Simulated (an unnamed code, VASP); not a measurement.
**AlO2: VASP beside the unnamed code**

Contents of POSCAR:

```
AlO2
1.0
    1.4881620000     -5.4028330000      0.0000000000
    1.4881620000      5.4028330000      0.0000000000
    0.0000000000      0.0000000000      3.6466120000
Al O
2 4
Direct
    0.6681330000      0.3318670000      0.7500000000
    0.3318670000      0.6681330000      0.2500000000
    0.0610720000      0.9389280000      0.7500000000
    0.9389280000      0.0610720000      0.2500000000
    0.2941840000      0.7058160000      0.7500000000
    0.7058160000      0.2941840000      0.2500000000
```

INCAR.step1

```
SYSTEM = AlO2
PREC     = Accurate       ! precision mode
ENCUT    = 520            ! plane-wave cutoff, eV
ISMEAR   = -1             ! smearing method
SIGMA    = 0.05           ! smearing width, eV
LREAL    = .False.        ! projectors in reciprocal space
LASPH    = .True.         ! aspherical terms in the spheres
NELM     = 60             ! most SCF steps
NBANDS   = 24             ! bands
GGA      = PE             ! functional
ALGO     = Normal         ! electronic algorithm
EDIFF    = 1E-4           ! SCF threshold, eV
LWAVE    = .True.         ! write WAVECAR
LCHARG   = .False.        ! write CHGCAR
```

The input INCAR.step2:

```
SYSTEM = AlO2
PREC     = Accurate       ! precision mode
ENCUT    = 520            ! plane-wave cutoff, eV
EDIFF    = 1E-6           ! SCF threshold, eV
ISMEAR   = -1             ! smearing method
SIGMA    = 0.05           ! smearing width, eV
LREAL    = .False.        ! projectors in reciprocal space
LASPH    = .True.         ! aspherical terms in the spheres
NELM     = 60             ! most SCF steps
ALGO     = Normal         ! electronic algorithm
ISIF     = 2              ! what is computed and relaxed
LWAVE    = .False.        ! write WAVECAR
LCHARG   = .True.         ! write CHGCAR
METAGGA  = R2SCAN         ! meta-GGA
LMIXTAU  = .True.       
LELF     = .True.         ! ELF
LVHAR    = .True.       
NBANDS   = 24             ! bands
ISTART   = 1
```

File KPOINTS:

```
Automatic mesh
0
Gamma
  9 9 7
  0 0 0
```

The input input.yaml:

```yaml
crystal:
  lattice:
    - [1.488162, -5.402833, 0.0]
    - [1.488162, 5.402833, 0.0]
    - [0.0, 0.0, 3.646612]
  atoms:
    - { symbol: Al, position: [0.668133, 0.331867, 0.75] }
    - { symbol: Al, position: [0.331867, 0.668133, 0.25] }
    - { symbol: O, position: [0.061072, 0.938928, 0.75] }
    - { symbol: O, position: [0.938928, 0.061072, 0.25] }
    - { symbol: O, position: [0.294184, 0.705816, 0.75] }
    - { symbol: O, position: [0.705816, 0.294184, 0.25] }
hamiltonian:
  xc: r2scan
  pseudopotentials: { kind: paw }
kpoints:
  mp_grid: { grid: [9, 9, 7] }
  band_path:
    path:
      - [[0.0, 0.0, 0.0], [0.2689669431, 0.2689669431, 0.0], [0.0, 0.5, 0.0], [0.0, 0.5, 0.5], [0.2689669431, 0.2689669431, 0.5], [0.0, 0.0, 0.5], [0.0, 0.0, 0.0], [-0.5, 0.5, 0.0], [-0.2689669431, 0.7310330569, 0.0], [-0.2689669431, 0.7310330569, 0.5], [-0.5, 0.5, 0.5], [-0.5, 0.5, 0.0]]
      - [[0.0, 0.0, 0.5], [-0.5, 0.5, 0.5]]
    npoints: 14
scf:
  occupations: { method: fermi_dirac, width: 0.05 }
  n_extra_bands: 15
output:
  forces: true
  stress: true
  eigenvalues: true
  fatbands: false
  write_density: true
  write_potential: true
  elf: true
  volumetric_format: npy
```

Alike in both runs: functional r2SCAN; k mesh 9 × 9 × 7; occupations fermi-dirac, width 0.05 eV; no spin polarisation.

```csv
,VASP,unnamed code
version,VASP 6.6.1,unnamed code
potentials or method,"VASP PAW PBE potentials, release 64 (Al, O)",unnamed-code PAW
plane-wave cutoff (eV),520,500
valence electrons in the cell,30,30
task,single point,band structure
```

The unnamed code gave:

| Property | Result |
| --- | --- |
| gap on the k mesh at the Fermi level (eV) | none |
| pressure (GPa) | -7.4 |
| traceless stress, the component that is largest in VASP (GPa) | 0.79 |
| rms of the force components (eV/Å) | 0.264 |

Task: Which values does VASP return?

Result: gap on the k mesh at the Fermi level (eV): none; pressure (GPa): -7.8; traceless stress, the component that is largest in VASP (GPa): 0.73; rms of the force components (eV/Å): 0.259.

VASP's potentials were made for PBE, not for r2SCAN. Atom by atom the forces differ by 0.008 eV/Å (rms over components). A gap of «none» marks a metal or a gap that the smearing closes. The functional is the same, so the differences come from potentials, cutoffs and numerics.

Run times:

|  | VASP | unnamed code |
| --- | --- | --- |
| wall time | not given | 17 s |
| run on | 1 core | 2 threads |
| processor | Intel Xeon Platinum 8124M (Skylake/Cascade Lake) | AMD EPYC 7R43 (Zen 3) |
| launch command | `mpirun -np 1 vasp_std > vasp.out` | `dft run input.yaml --threads 2 --pin off --max-ram 5632MiB --backend cpu --events-out ev --progress --plain --runs-dir out` |

Each run was timed once on a shared host, so it is rough. A run may also have computed things that aren't shown. The unnamed code was a development build.
